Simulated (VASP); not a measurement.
Here is a VASP 6.6.1 calculation.

INCAR

```
SYSTEM = W
PREC = Accurate
ENCUT = 520
EDIFF = 1E-7
ISMEAR = 0
SIGMA = 0.15
LREAL = .False.
LASPH = .True.
NELM = 60
ALGO = Fast
ISIF = 2
LWAVE = .False.
LCHARG = .False.
GGA = PS
NBANDS = 13
```

File KPOINTS:

```
Automatic mesh
0
Gamma
  26 26 26
  0 0 0
```

Contents of POSCAR:

```
W
1.0
   -1.6008378405      1.6008378405      1.5771801384
    1.6008378405     -1.6008378405      1.5771801384
    1.6008378405      1.6008378405     -1.5771801384
W
1
Direct
    0.0000000000      0.0000000000      0.0000000000
```

Potentials or basis: VASP PAW PBE potentials, release 64 (W_sv).

The run is started by

```console
$ cat potpaw_PBE.64/W_sv/POTCAR > POTCAR
$ mpirun -np 1 vasp_std > vasp.out
```

Task: What does it give for the band gap on the k mesh?

Result: Zero (bands 7 and 8 overlap by 6.17 eV).

Task: Estimate the pressure.

Result: -8.6 GPa.

Stress tensor (GPa, compression positive):
```
-10.11   0.00   0.00
  0.00 -10.11   0.00
  0.00   0.00  -5.53
```

Caveat: the cell differs from its parent crystal (strain +0.015 along x and y, +0.000 along z); the cell stands under tension; the PAW data sets were made with another functional, which shifts forces and pressure a little; spin-orbit coupling is left out, which moves the levels of the heavy elements.

Time and hardware: a run of the PBEsol single point behind this took 2.3 min (wall time) on one MPI rank of Intel Xeon Platinum 8559C (Emerald Rapids). The host was shared, so the time is rough.
